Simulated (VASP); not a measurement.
Zr2Br: single point with PBE

Zr2Br:

```xyz
3
Lattice="0.0000 3.2478 3.2478 3.2478 0.0000 3.2478 3.2478 3.2478 0.0000" Properties=species:S:1:pos:R:3 pbc="T T T"
Zr    1.6239    1.6239    1.6239
Zr    4.8717    4.8717    4.8717
Br    3.2478    3.2478    3.2478
```

The cell was generated, and may not be a known phase.

```yaml
Program: VASP 6.6.1
Task: single point
Functional: PBE
Potentials_or_basis: VASP PAW PBE potentials, release 64 (Zr_sv, Br)
Cutoff: 500 eV
k_mesh: 4 × 4 × 4
Occupations: gaussian, width 0.1 eV
Spin: collinear spin
Starting_moments: "[1.0, 1.0, 0.0] μB"
```

- Pressure: 1.5 GPa
- Net moment: 0.00 μB per cell
- Valence electrons inside the program's atomic spheres: Zr 9.87; Br 4.95

Levels at points of the mesh, in eV from the Fermi level:
Spin up:
| k point | band 13 | band 14 | band 15 | band 16 | band 17 | band 18 |
| --- | --- | --- | --- | --- | --- | --- |
| (0.00, 0.00, 0.00) | -2.78 | -2.38 | -2.38 | 1.90 | 1.90 | 1.90 |
| (0.50, 0.00, 0.00) | -0.89 | -0.83 | -0.83 | -0.09 | 0.33 | 0.33 |
| (0.50, 0.50, 0.00) | -2.53 | -1.90 | -1.45 | 0.76 | 0.76 | 1.27 |
Spin down:
```csv
k point,band 12,band 13,band 14,band 15,band 16,band 17,band 18,band 19
"(0.00, 0.00, 0.00)",-7.56,-2.78,-2.38,-2.38,1.90,1.90,1.90,2.48
"(0.50, 0.00, 0.00)",-7.20,-0.89,-0.83,-0.83,-0.09,0.33,0.33,0.46
"(0.50, 0.50, 0.00)",-6.88,-2.53,-1.90,-1.45,0.76,0.76,1.27,1.27
```

Wall time 40 s on 1 thread of Intel Xeon 8481C (shared host), peak memory 0.24 GiB.

Caveat: the k points lie up to 0.42 Å⁻¹ apart.
